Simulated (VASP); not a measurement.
# Al17P15 (a cell with a defect) in VASP: single point with PBE

Aim: the single point of Al17P15 (a cell with a defect) with PBE.

Everything below comes from runs of VASP 6.6.1. Logs are shortened: lines on timing, memory, paths and dates and some standing lists are left out, and cuts for length are marked.

### 1 The cell of the first run

The cell holds a defect, 32 atoms: a = 9.539 Å, b = 9.539 Å, c = 9.539 Å, α = 109.47°, β = 109.47°, γ = 109.47°.

### 2 Single point, PBE, collinear spin

INCAR reads:

```
SYSTEM = Al17P15
ALGO     = Normal         ! electronic algorithm
EDIFF    = 1E-6           ! SCF threshold, eV
ENCUT    = 520            ! plane-wave cutoff, eV
GGA      = PE             ! functional
ISIF     = 2              ! what is computed and relaxed
ISMEAR   = 0              ! smearing method
ISPIN    = 2              ! spin polarisation
KPAR     = 2            
LASPH    = .TRUE.         ! aspherical terms in the spheres
LCHARG   = .TRUE.         ! write CHGCAR
LORBIT   = 11             ! projections on sites
LREAL    = Auto         
LVHAR    = .TRUE.       
LWAVE    = .FALSE.        ! write WAVECAR
MAGMOM   = 0.2 0 0 0.2 0 0.2 0 0 0 0 0 0 0.2 0 0 0 0.2 0 0 0 0 0 0 0 0 0 0 0 0 0 0 0 ! initial moments
NBANDS   = 89             ! bands
NELECT   = 127.0        
NELM     = 150            ! most SCF steps
PREC     = Accurate       ! precision mode
SIGMA    = 0.01           ! smearing width, eV
```

KPOINTS reads:

```
Automatic mesh
0
Gamma
  2 2 2
  0.5 0.5 0.5
```

POSCAR reads:

```
Al17P15
1.0
   -5.5073398843      5.5073398843     -5.5073398843
    5.5073398843     -5.5073398843     -5.5073398843
   -5.5073398843     -5.5073398843      5.5073398843
Al P
17 15
Direct
    0.5000000000      0.2607320695      0.2500000000
    0.2527130708      0.2508662966      0.5008662966
   -0.0018467742      0.2472869292      0.7481532258
    0.7607320695      0.0000000000      0.2500000000
    0.7508662966      0.2508662966      0.0027130708
    0.5000000000      0.0000000000      0.5107320695
    0.2491337034      0.0000000000      0.7518467742
    0.0018467742      0.7491337034      0.2500000000
    1.0018467742      1.0000000000      0.9991337034
    0.7508662966      0.7527130708      0.5008662966
    0.5000000000      0.7491337034      0.7518467742
    0.2491337034      0.5018467742      0.2500000000
    0.2392679305      0.7392679305     -0.0107320695
   -0.0018467742      0.4981532258      0.4972869292
    0.7472869292      0.4981532258      0.7481532258
    0.5000000000      0.5018467742     -0.0008662966
    0.5000000000      0.0000000000      0.2500000000
    0.2474950708      0.0000000000      0.5034083038
    0.0000000000      0.0000000000      0.7500000000
    0.7534083038      0.7474950708      0.2500000000
    0.7534083038      0.0000000000     -0.0025049292
    0.5000000000      0.7474950708      0.5034083038
    0.2465916962      0.7465916962      0.7440867669
    0.0000000000      0.5000000000      0.2500000000
   -0.0059132331      0.7465916962     -0.0034083038
    0.7525049292      0.5059132331      0.5025049292
    0.5000000000      0.5000000000      0.7500000000
    0.2474950708      0.2534083038      0.2500000000
    0.2465916962      0.4940867669     -0.0034083038
    0.0059132331      0.2525049292      0.5025049292
    0.7525049292      0.2525049292      0.7559132331
    0.5000000000      0.2534083038     -0.0025049292
```

Potentials or basis: VASP PAW PBE potentials, release 64 (Al, P).

The run is started by

```
> cat potpaw_PBE.64/Al/POTCAR potpaw_PBE.64/P/POTCAR > POTCAR
> mpirun -np 2 vasp_std > vasp.out
```

OUTCAR:

```text
SYSTEM = Al17P15
   EDIFF = 1E-6
   ENCUT = 520
   GGA = PE
   ISIF = 2
   ISMEAR = 0
   ISPIN = 2
   LASPH = .TRUE.
   LORBIT = 11
   LREAL = Auto
   NELECT = 127.0
   NELM = 150
   PREC = Accurate

 ion  position               nearest neighbor table
   1  0.500  0.261  0.250-  28 2.39  32 2.39  26 2.39  17 2.49
   2  0.253  0.251  0.501-  30 2.36  27 2.37  28 2.39  18 2.39
   3  0.998  0.247  0.748-  29 2.36  19 2.37  30 2.39  31 2.39
   4  0.761  0.000  0.250-  20 2.39  21 2.39  30 2.39  17 2.49
   5  0.751  0.251  0.003-  31 2.36  24 2.37  21 2.39  32 2.39
   6  0.500  0.000  0.511-  18 2.39  22 2.39  31 2.39  17 2.49
[... 24 lines left out ...]
  31  0.753  0.253  0.756-   5 2.36   3 2.39  15 2.39   6 2.39
  32  0.500  0.253  0.997-  16 2.36   7 2.39   5 2.39   1 2.39

  LATTYP: Found a body centered cubic cell.
 ALAT       =    11.0146797686

  Lattice vectors:

 A1 = (  -5.5073398843,   5.5073398843,  -5.5073398843)
 A2 = (   5.5073398843,  -5.5073398843,  -5.5073398843)
 A3 = (  -5.5073398843,  -5.5073398843,   5.5073398843)

Analysis of symmetry for initial positions (statically):
=====================================================================
 Subroutine PRICEL returns:
 Original cell was already a primitive cell.

 Routine SETGRP: Setting up the symmetry group for a
 body centered cubic supercell.

 Subroutine GETGRP returns: Found 24 space group operations
 (whereof  2 operations were pure point group operations)
 out of a pool of 48 trial point group operations.

The static configuration has the point symmetry C_1h.
 The point group associated with its full space group is T_d .

Analysis of symmetry for dynamics (positions and initial velocities):
=====================================================================
 Subroutine PRICEL returns:
 Original cell was already a primitive cell.

 Routine SETGRP: Setting up the symmetry group for a
 body centered cubic supercell.

 Subroutine GETGRP returns: Found 24 space group operations
 (whereof  2 operations were pure point group operations)
 out of a pool of 48 trial point group operations.

The dynamic configuration has the point symmetry C_1h.
 The point group associated with its full space group is T_d .

Analysis of structural, dynamic, and magnetic symmetry:
=====================================================================
 Subroutine PRICEL returns:
 Original cell was already a primitive cell.

 Routine SETGRP: Setting up the symmetry group for a
 body centered cubic supercell.

 Subroutine GETGRP returns: Found 24 space group operations
 (whereof  2 operations were pure point group operations)
 out of a pool of 48 trial point group operations.

The overall configuration has the point symmetry C_1h.
 The point group associated with its full space group is T_d .

 Subroutine INISYM returns: Found 24 space group operations
 (whereof  2 operations are pure point group operations),
 and found     1 'primitive' translations

----------------------------------------------------------------------------------------

                                     Primitive cell

  volume of cell :     668.1679

  direct lattice vectors                    reciprocal lattice vectors
    -5.507339884  5.507339884 -5.507339884    -0.090787932  0.000000000 -0.090787932
     5.507339884 -5.507339884 -5.507339884     0.000000000 -0.090787932 -0.090787932
    -5.507339884 -5.507339884  5.507339884    -0.090787932 -0.090787932  0.000000000

  length of vectors
     9.538992494  9.538992494  9.538992494     0.128393525  0.128393525  0.128393525

  position of ions in fractional coordinates (direct lattice)
     0.500000000  0.260732070  0.250000000
     0.252713071  0.250866297  0.500866297
     0.998153226  0.247286929  0.748153226
     0.760732070  0.000000000  0.250000000
     0.750866297  0.250866297  0.002713071
     0.500000000  0.000000000  0.510732070
[... 24 lines left out ...]
     0.752504929  0.252504929  0.755913233
     0.500000000  0.253408304  0.997495071

  ion indices of the primitive-cell ions
   primitive index   ion index
                 1           1
                 2           2
                 3           3
                 4           4
                 5           5
[... 57 lines left out ...]
 -0.250000  0.250000  0.250000      6.000000
   k-points           NKPTS =      2   k-points in BZ     NKDIM =      2   number of bands    NBANDS=     89
   number of dos      NEDOS =    301   number of ions     NIONS =     32
   total plane-waves  NPLWV = 373248
   dimension x,y,z NGX =    72 NGY =   72 NGZ =   72
   dimension x,y,z NGXF=   144 NGYF=  144 NGZF=  144
   ions per type =              17  15
   NGX,Y,Z   is equivalent  to a cutoff of  12.55, 12.55, 12.55 a.u.
   NGXF,Y,Z  is equivalent  to a cutoff of  25.10, 25.10, 25.10 a.u.
 SYSTEM =  Al17P15
   PREC   = accura    normal or accurate (medium, high low for compatibility)
   ISTART =      0    job   : 0-new  1-cont  2-samecut
   ICHARG =      2    charge: 1-file 2-atom 10-const
   ISPIN  =      2    spin polarized calculation?
   LNONCOLLINEAR =      F non collinear calculations
   LSORBIT =      F    spin-orbit coupling
   LASPH  =      T    aspherical Exc in radial PAW
   ENCUT  =  520.0 eV  38.22 Ry    6.18 a.u.  17.74 17.74 17.74*2*pi/ulx,y,z
   NELM   =    150;   NELMIN=  2; NELMDL= -5     # of ELM steps
   EDIFF  = 0.1E-05   stopping-criterion for ELM
   LREAL  =      T    real-space projection
   EDIFFG = 0.1E-04   stopping-criterion for IOM
   NSW    =      0    number of steps for IOM
   IBRION =     -1    ionic relax: 0-MD 1-quasi-New 2-CG
   NFREE  =      0    steps in history (QN), initial steepest desc. (CG)
   ISIF   =      2    stress and relaxation
   ISYM   =      2    0-nonsym 1-usesym 2-fastsym
   POTIM  = 0.5000    time-step for ionic-motion
   TEBEG  =    0.0;   TEEND  =   0.0 temperature during run
   PSTRESS=    0.0 pullay stress
   NELECT =     127.0000    total number of electrons
   NUPDOWN=      -1.0000    fix difference up-down
   EMIN   =  10.00;   EMAX   =-10.00  energy-range for DOS
   EFERMI =   0.00;   METHOD = LEGACY
   ISMEAR =     0;   SIGMA  =   0.01  broadening in eV -4-tet -1-fermi 0-gaus
   EFERMI_NEDOS =   21; number of points for ismear=-14 and -15
   IALGO  =     38    algorithm
   IMIX   =      4    mixing-type and parameters
     AMIX     =   0.40;   BMIX     =  1.00
     AMIX_MAG =   1.60;   BMIX_MAG =  1.00
  volume/ion in A,a.u.               =      20.88       140.91
  Fermi-wavevector in a.u.,A,eV,Ry     =   0.941270  1.778742 12.054614  0.885989
  Thomas-Fermi vector in A             =   2.068764
   LORBIT       =     11    0 simple, 1 ext, 2 COOP (PROOUT), +10 PAW based schemes
   GGA     = PE    functional components
   LHFCALC =     F    Hartree Fock is set to
   AEXX    =    0.0000 exact exchange contribution
   IVDW    =     0    specifies the selected vdW correction
   LEPSILON=     F    determine dielectric tensor
   LRPA    =     F    only Hartree local field effects (RPA)
 spin polarized calculation
 Gauss-broadening in eV      SIGMA  =   0.01
  energy-cutoff  :      520.00
  volume of cell :      668.17
 maximum number of plane-waves:     18000
 NGX is ok and might be reduce to    70

 number of electron     126.9999999 magnetization       1.0000000

 Free energy of the ion-electron system (eV)
  ---------------------------------------------------
  ext. energy  EPLUGINS =         0.00000000
  ---------------------------------------------------
  free energy    TOTEN  =      -154.71897392 eV

  energy without entropy =     -154.71632385  energy(sigma->0) =     -154.71764888

 E-fermi :   5.2379     XC(G=0):  -9.1435

 val. band max:        5.2310988173   @ k =  -0.2500   0.2500   0.2500
 cond. band min:       5.3548666436   @ k =   0.2500   0.2500   0.2500
 fundamental gap:      0.1237678264
 Fermi energy:         5.2379394985

 spin component 1

 k-point     1 :       0.2500    0.2500    0.2500
  band No.  band energies     occupation
      1      -6.5143      1.00000
      2      -6.5143      1.00000
      3      -6.5143      1.00000
      4      -6.2130      1.00000
      5      -5.2907      1.00000
      6      -5.2907      1.00000
[... 145 lines left out ...]
     74       8.0023      0.00000
     75       8.0528      0.00000
 Fermi energy:         5.2379394985

 spin component 2

 k-point     1 :       0.2500    0.2500    0.2500
  band No.  band energies     occupation
      1      -6.4983      1.00000
      2      -6.4983      1.00000
      3      -6.4983      1.00000
      4      -6.1924      1.00000
      5      -5.2748      1.00000
      6      -5.2748      1.00000
[... 145 lines left out ...]
     74       8.0149      0.00000
     75       8.0606      0.00000
 [bands above 75 left out]

------------------------ aborting loop because EDIFF is reached ----------------------------------------

  FORCE on cell =-STRESS in cart. coord.  units (eV):
  Direction    XX          YY          ZZ          XY          YZ          ZX
  --------------------------------------------------------------------------------------
  -------------------------------------------------------------------------------------
  Total       15.2988556     15.2988556     15.2988556     -0.0000000      0.0000000      0.0000000
  in kB       36.6846092     36.6846092     36.6846092     -0.0000000      0.0000000      0.0000000
  external PRESSURE =      36.6846092 kB  Pullay stress =       0.0000000 kB

 VOLUME and BASIS-vectors are now :
 -----------------------------------------------------------------------------
  energy-cutoff  :      520.00
  volume of cell :      668.17
      direct lattice vectors                 reciprocal lattice vectors
    -5.507339884  5.507339884 -5.507339884    -0.090787932  0.000000000 -0.090787932
     5.507339884 -5.507339884 -5.507339884     0.000000000 -0.090787932 -0.090787932
    -5.507339884 -5.507339884  5.507339884    -0.090787932 -0.090787932  0.000000000

 POSITION                                       TOTAL-FORCE (eV/Angst)
 -----------------------------------------------------------------------------------
     -2.69456     -0.05911     -2.81278         0.005767     -0.005767     -0.005767
     -2.76861     -2.74827     -0.01494         0.003638     -0.006444      0.003638
     -8.25561      0.01494     -2.73873        -0.006444     -0.003638     -0.003638
     -5.56645      2.81278     -2.81278        -0.005767      0.005767     -0.005767
     -2.76861      2.73873     -5.50194         0.003638      0.003638     -0.006444
     -5.56645     -0.05911      0.05911        -0.005767     -0.005767      0.005767
[... 24 lines left out ...]
     -6.91674     -1.40940     -1.37186        -0.002604     -0.002604     -0.001641
     -6.85161     -4.13548      1.34427         0.002604      0.001641     -0.002604
 -----------------------------------------------------------------------------------
    total drift:                                0.000006      0.000005      0.000009

  FREE ENERGIE OF THE ION-ELECTRON SYSTEM (eV)
  ---------------------------------------------------
  free  energy   TOTEN  =      -154.7189739196 eV

  energy  without entropy=     -154.7163238502  energy(sigma->0) =     -154.71764888

 total charge

# of ion       s       p       d       tot
------------------------------------------
    1        0.419   0.388   0.000   0.806
    2        0.398   0.381   0.000   0.779
    3        0.398   0.381   0.000   0.779
    4        0.419   0.388   0.000   0.806
    5        0.398   0.381   0.000   0.779
    6        0.419   0.388   0.000   0.806
[... 24 lines left out ...]
   31        1.014   1.583   0.000   2.597
   32        1.014   1.583   0.000   2.597
--------------------------------------------------
tot         22.112  30.357   0.000  52.469

 magnetization (x)

# of ion       s       p       d       tot
------------------------------------------
    1        0.006   0.019   0.000   0.025
    2        0.000   0.001   0.000   0.001
    3        0.000   0.001   0.000   0.001
    4        0.006   0.019   0.000   0.025
    5        0.000   0.001   0.000   0.001
    6        0.006   0.019   0.000   0.025
[... 24 lines left out ...]
   31        0.001   0.010   0.000   0.011
   32        0.001   0.010   0.000   0.011
--------------------------------------------------
tot          0.035   0.316   0.000   0.351
```

It took 3.9 min on 2 MPI ranks of Intel Xeon Platinum 8488C (Sapphire Rapids), shared host; peak memory 1.1 GiB.

Results:

* Free energy: -154.7190 eV
* Largest force: 0.010 eV/Å
* Net moment: 1.00 μB per cell
* Site moments: Al +0.03, +0.00, +0.08 (each value once); P +0.01 μB
* Valence electrons inside the program's atomic spheres: Al 0.81, 0.78, 0.90 (each value once); P 2.60, 2.61 (each value once)

Forces on the atoms (eV/Å):
```
Al   0.006 -0.006 -0.006
Al   0.004 -0.006  0.004
Al  -0.006 -0.004 -0.004
Al  -0.006  0.006 -0.006
Al   0.004  0.004 -0.006
Al  -0.006 -0.006  0.006
Al   0.006  0.004 -0.004
Al   0.004 -0.004  0.006
Al   0.006 -0.004  0.004
Al  -0.006  0.004  0.004
Al   0.004  0.006 -0.004
Al  -0.004  0.004  0.006
Al   0.006  0.006  0.006
Al  -0.004 -0.004 -0.006
Al  -0.004 -0.006 -0.004
Al  -0.004  0.006  0.004
Al   0.000  0.000  0.000
P    0.002 -0.003  0.003
P    0.000  0.000  0.000
P   -0.003  0.003  0.002
P    0.002  0.003 -0.003
P   -0.003  0.002  0.003
P    0.003  0.003 -0.002
P    0.000  0.000  0.000
P    0.003 -0.002  0.003
P   -0.002 -0.003 -0.003
P    0.000  0.000  0.000
P    0.003 -0.003  0.002
P   -0.002  0.003  0.003
P   -0.003 -0.002 -0.003
P   -0.003 -0.003 -0.002
P    0.003  0.002 -0.003
```

Levels at points of the mesh, in eV from the Fermi level:
Spin up:
| k point | band 62 | band 63 | band 64 | band 65 | band 66 | band 67 |
| --- | --- | --- | --- | --- | --- | --- |
| (0.25, 0.25, 0.25) | -0.11 | -0.11 | -0.11 | 1.75 | 1.75 | 1.75 |
Spin down:
```
           k point  band 58  band 59  band 60  band 61  band 62  band 63  band 64  band 65  band 66  band 67
(0.25, 0.25, 0.25)    -1.44    -1.43    -1.43    -1.43     0.12     0.12     0.12     1.77     1.77     1.77
```

Caveat: the k points lie up to 0.40 Å⁻¹ apart; the cell carries a net charge on a neutralising background, which shifts energy and pressure; the cell is charged against a uniform background, so pressure and absolute levels hang on convention.
